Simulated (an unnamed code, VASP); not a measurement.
Two plane-wave programs on Mg

```xyz
2
Lattice="3.2093 0.0000 0.0000 -1.6046 2.7793 0.0000 0.0000 0.0000 5.2103" Properties=species:S:1:pos:R:3 pbc="T T T"
Mg    0.0000    1.8529    1.3026
Mg    1.6047    0.9264    3.9077
```

Alike in both runs: task relaxation of cell and atoms; functional LDA; k mesh 12 × 12 × 8; occupations gaussian, width 0.1 eV; no spin polarisation.

```csv
,VASP,unnamed code
version,VASP 6.6.1,unnamed code
potentials or method,"VASP PAW LDA potentials, release 64 (Mg_sv), cutoff 600 eV","scalar-relativistic, plane waves, PAW"
valence electrons in the cell,20,20
```

The unnamed code gave:

| Item | Value |
| --- | --- |
| gap on the k mesh at the Fermi level, each at its own relaxed structure (eV) | none |
| relaxed volume (Å³/atom) | 21.60 |
| relaxed cell length with the largest relative difference (Å) | 5.024 |

Problem. What did VASP give for the same quantities?

Solution. gap on the k mesh at the Fermi level, each at its own relaxed structure (eV): none; relaxed volume (Å³/atom): 21.33; relaxed cell length with the largest relative difference (Å): 5.002.

LDA's correlation is that of Perdew and Zunger in VASP and of Perdew and Wang (1992) in the unnamed code. A gap of «none» marks a metal or a gap that the smearing closes.

Noted on VASP's run: the cutoff is short for stress, so the pressure is rough.

How long it took:

- unnamed code: 3.5 s of wall time on 4 threads of an Arm Neoverse V2, started by `dft run input.yaml --threads 4 --pin off --max-ram 10240MiB --backend cpu --events-out ev --progress --plain --runs-dir out`.

Each run was timed once on a shared host, so it is rough. The unnamed code's time covers its whole relaxation, of 5 steps. The unnamed code was a development build.
